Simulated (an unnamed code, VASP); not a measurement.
Two plane-wave programs on MgO

Contents of POSCAR:

```
MgO
1.0
    3.5185172985      0.0000000000      0.0000000000
   -1.7592586493      3.0471253641      0.0000000000
    0.0000000000      0.0000000000      4.2267619764
Mg O
2 2
Direct
    0.3333333333      0.6666666667      0.2500000000
    0.6666666667      0.3333333333      0.7500000000
    0.6666666667      0.3333333333      0.2500000000
    0.3333333333      0.6666666667      0.7500000000
```

INCAR.step1

```
SYSTEM = MgO
PREC     = Accurate       ! precision mode
ENCUT    = 920            ! plane-wave cutoff, eV
ISMEAR   = 0              ! smearing method
SIGMA    = 0.01           ! smearing width, eV
LREAL    = .FALSE.        ! projectors in reciprocal space
LASPH    = .TRUE.         ! aspherical terms in the spheres
NELM     = 120            ! most SCF steps
NBANDS   = 24             ! bands
GGA      = PE             ! functional
ALGO     = Normal         ! electronic algorithm
EDIFF    = 1E-5           ! SCF threshold, eV
LWAVE    = .TRUE.         ! write WAVECAR
LCHARG   = .FALSE.        ! write CHGCAR
GGA_COMPAT= .FALSE.
```

Contents of INCAR.step2:

```
SYSTEM = MgO
PREC     = Accurate       ! precision mode
ENCUT    = 920            ! plane-wave cutoff, eV
EDIFF    = 1E-6           ! SCF threshold, eV
ISMEAR   = 0              ! smearing method
SIGMA    = 0.01           ! smearing width, eV
LREAL    = .FALSE.        ! projectors in reciprocal space
LASPH    = .TRUE.         ! aspherical terms in the spheres
NELM     = 120            ! most SCF steps
ALGO     = Normal         ! electronic algorithm
ISIF     = 2              ! what is computed and relaxed
LWAVE    = .FALSE.        ! write WAVECAR
LCHARG   = .TRUE.         ! write CHGCAR
METAGGA  = R2SCAN         ! meta-GGA
LMIXTAU  = .TRUE.       
LELF     = .TRUE.         ! ELF
LVHAR    = .TRUE.       
NBANDS   = 24             ! bands
ISTART   = 1            
GGA_COMPAT= .FALSE.
```

The input KPOINTS:

```
regular mesh
0
G
  9 9 6
  0 0 0
```

Input for the unnamed code:

```yaml
crystal:
  lattice:
    - [3.5185172985, 0.0, 0.0]
    - [-1.7592586493, 3.0471253641, 0.0]
    - [0.0, 0.0, 4.2267619764]
  atoms:
    - { symbol: Mg, position: [0.3333333333, 0.6666666667, 0.25] }
    - { symbol: Mg, position: [0.6666666667, 0.3333333333, 0.75] }
    - { symbol: O, position: [0.6666666667, 0.3333333333, 0.25] }
    - { symbol: O, position: [0.3333333333, 0.6666666667, 0.75] }
kpoints:
  mp_grid: { grid: [9, 9, 6] }
hamiltonian:
  xc: r2scan
scf:
  occupations: { method: fixed }
  n_extra_bands: 5
output:
  forces: true
  stress: true
  eigenvalues: true
```

Alike in both runs: task single point; functional r2SCAN; k mesh 9 × 9 × 6; no spin polarisation.

|  | VASP | unnamed code |
| --- | --- | --- |
| version | VASP 6.6.1 | unnamed code |
| potentials or method | VASP PAW PBE potentials, release 64 (Mg_sv, O) | plane waves, PAW |
| plane-wave cutoff (eV) | 920 | 500 |
| occupations | gaussian, width 0.01 eV | fixed |
| valence electrons in the cell | 32 | 32 |

The unnamed code gave:

| Item | Value |
| --- | --- |
| gap on the k mesh at the Fermi level (eV) | 3.94 |
| pressure (GPa) | -3.8 |
| traceless stress, the component that is largest in VASP (GPa) | -0.18 |

Question: Estimate VASP's values.

Answer: gap on the k mesh at the Fermi level (eV): 3.94; pressure (GPa): -3.4; traceless stress, the component that is largest in VASP (GPa): -0.28.

VASP's potentials were made for PBE, not for r2SCAN.

Run times:

- unnamed code: 3 s of wall time on 2 threads of an Arm Neoverse V1, started by `dft run input.yaml --threads 2 --pin off --max-ram 2764MiB --backend cpu --events-out ev --progress --plain --runs-dir out`.

Each time is that of a single run on a shared host, so it is rough. A time includes anything else that the run computed. The unnamed code was a development build.
